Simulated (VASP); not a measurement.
A run of VASP 6.6.1:

File INCAR:

```
SYSTEM = Ni
PREC     = Accurate       ! precision mode
ENCUT    = 520            ! plane-wave cutoff, eV
EDIFF    = 1E-7           ! SCF threshold, eV
ISMEAR   = -1             ! smearing method
SIGMA    = 0.05           ! smearing width, eV
LREAL    = .FALSE.        ! projectors in reciprocal space
LASPH    = .TRUE.         ! aspherical terms in the spheres
NELM     = 150            ! most SCF steps
ALGO     = Normal         ! electronic algorithm
ISIF     = 2              ! what is computed and relaxed
LWAVE    = .FALSE.        ! write WAVECAR
LCHARG   = .FALSE.        ! write CHGCAR
ISPIN    = 2              ! spin polarisation
MAGMOM   = 1 1 1 1 1 1 1  ! initial moments
LORBIT   = 11             ! projections on sites
LMAXMIX  = 4              ! l up to which the mixer works
LDIPOL   = .TRUE.       
IDIPOL   = 3            
DIPOL    = 0.5 0.5 0.500
GGA      = PE             ! functional
NBANDS   = 48             ! bands
```

Contents of KPOINTS:

```
Automatic mesh
0
G
  19 19 1
  0 0 0
```

The input POSCAR:

```
Ni
1.0
    2.4880369114      0.0000000000      0.0000000000
   -1.2440184557      2.1547031708      0.0000000000
    0.0000000000      0.0000000000     28.1888000000
Ni
7
Direct
    0.0000000000      0.0000000000      0.2837999171
    0.3333333340      0.6666666660      0.3558666113
    0.6666666670      0.3333333330      0.4279333055
    0.0000000000      0.0000000000      0.4999999997
    0.3333333340      0.6666666660      0.5720666945
    0.6666666670      0.3333333330      0.6441333887
    0.0000000000      0.0000000000      0.7162000829
```

Potentials or basis: VASP PAW PBE potentials, release 64 (Ni).

The run is started by

```console
$ cat potpaw_PBE.64/Ni/POTCAR > POTCAR
$ mpirun -np 1 vasp_std > vasp.out
```

Hardware: 1 thread of Oxide Virtual Turin-like Processor, on a shared host.

**Question.** How long does it take, and how much memory?

**Answer.** It took 50 min on 1 thread of Oxide Virtual Turin-like Processor, on a shared host, peak memory 0.54 GiB. Counts: scf iterations 47, k points 40.
